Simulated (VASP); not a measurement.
Write the native input for VASP 6.6.1 that does the following.

- Task: single point
- Functional: PBEsol
- Potentials or basis: VASP PAW PBE potentials, release 64 (Cr_pv)
- Cutoff: 520 eV
- k mesh: 20 × 20 × 20
- Occupations: gaussian, width 0.1 eV
- Spin: no spin polarisation
- Dipole correction: no
- Further INCAR settings: ALGO = Normal; EDIFF = 1e-06; NBANDS = 12

The structure of Cr lies in POSCAR:

```
Cr
1.0
   -1.4070017012      1.4070017012      1.4070017012
    1.4070017012     -1.4070017012      1.4070017012
    1.4070017012      1.4070017012     -1.4070017012
Cr
1
Direct
    0.0000000000      0.0000000000      0.0000000000
```

The input as run:

INCAR

```
SYSTEM = Cr
ALGO     = Normal         ! electronic algorithm
EDIFF    = 1E-6           ! SCF threshold, eV
ENCUT    = 520            ! plane-wave cutoff, eV
GGA      = PS             ! functional
ISIF     = 2              ! what is computed and relaxed
ISMEAR   = 0              ! smearing method
LASPH    = .True.         ! aspherical terms in the spheres
LCHARG   = .False.        ! write CHGCAR
LREAL    = .False.        ! projectors in reciprocal space
LWAVE    = .False.        ! write WAVECAR
NBANDS   = 12             ! bands
NELM     = 80             ! most SCF steps
PREC     = Accurate       ! precision mode
SIGMA    = 0.1            ! smearing width, eV
```

KPOINTS

```
k-points
0
Gamma
  20 20 20
  0 0 0
```

Potentials or basis: VASP PAW PBE potentials, release 64 (Cr_pv).

Run with:

```bash
$ cat potpaw_PBE.64/Cr_pv/POTCAR > POTCAR
$ mpirun -np 1 vasp_std > vasp.out
```

Results of the run:

```yaml
Pressure: -0.5 GPa
Band_gap_on_the_k_mesh: zero (band 6 reaches 13.94 eV, above the bottom of band 7 at 10.39 eV)
```

Caveat: the PAW data sets were made with another functional, which shifts forces and pressure a little; the run has no spin polarisation.

It took 21 s on 1 thread of AMD EPYC 7R13 Processor (Zen 3), with other jobs on the host, peak memory 0.11 GiB.
